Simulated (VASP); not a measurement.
Wanted: the native input for a VASP 6.6.1 run.

- Task: relaxation of cell and atoms
- Functional: PBE
- Potentials or basis: VASP PAW PBE potentials, release 64 (Be, Se, O)
- Cutoff: 600 eV
- k mesh: 7 × 7 × 2
- Occupations: gaussian, width 0.2 eV
- Spin: no spin polarisation
- Dipole correction: no
- Further INCAR settings: ALGO = Normal; EDIFF = 1e-07; IBRION = 2; EDIFFG = -0.08; NSW = 36; ISIF = 3

The structure of Be2SeO2 lies in POSCAR:

```
Be2SeO2
1.0
    2.7500000000      0.0000000000      0.0000000000
   -1.3750000000      2.3815698600      0.0000000000
    0.0000000000      0.0000000000      8.8600000000
Be Se O
2 1 2
Direct
    0.6666666700      0.3333333300      0.2490000000
    0.3333333300      0.6666666700      0.0000000000
    0.3333333300      0.6666666700      0.7500000000
    0.6666666700      0.3333333300      0.4360000000
    0.3333333300      0.6666666700      0.1870000000
```

The input as run:

INCAR

```
SYSTEM = Be2SeO2
ALGO = Normal ; EDIFF = 1E-7
EDIFFG = -0.08 ; ENCUT = 600
GGA = PE ; GGA_COMPAT = .FALSE.
IBRION = 2 ; ISIF = 3
ISMEAR = 0 ; LASPH = .TRUE.
LCHARG = .FALSE. ; LREAL = .FALSE.
LWAVE = .FALSE. ; NELM = 120
NELMIN = 4 ; NSW = 36
PREC = Accurate ; SIGMA = 0.2
```

KPOINTS

```
k-points
0
G
  7 7 2
  0 0 0
```

Potentials or basis: VASP PAW PBE potentials, release 64 (Be, Se, O).

Run with:

```console
$ cat potpaw_PBE.64/Be/POTCAR potpaw_PBE.64/Se/POTCAR potpaw_PBE.64/O/POTCAR > POTCAR
$ mpirun -np 1 vasp_std > vasp.out
```

Results of the run:

| Property | Result |
| --- | --- |
| Relaxed volume | 10.98 Å³/atom |
| Relaxed cell | a = 2.892 Å, b = 2.892 Å, c = 7.579 Å, α = 90.00°, β = 90.00°, γ = 120.00° |
| Space group after relaxing (to 0.1 Å) | P3m1 (No. 156) |
| Energy gained by relaxing | 198.2 meV/atom |
| Ionic steps | 30 |
| Pressure after relaxing | 0.0 GPa |
| Largest force after relaxing | 0.037 eV/Å |
| Band gap on the k mesh | zero (bands 11 and 12 overlap by 1.88 eV) |

Caveat: the k points lie up to 0.41 Å⁻¹ apart in the final cell, too coarse for converged energies and pressures of a metal; the relaxation stopped at a loose force limit of 0.08 eV/Å, so its end isn't a converged minimum.

Run time: 7.8 min on 1 thread of Intel(R) Xeon(R) Processor (Emerald Rapids), with other jobs on the host, peak memory 0.22 GiB.
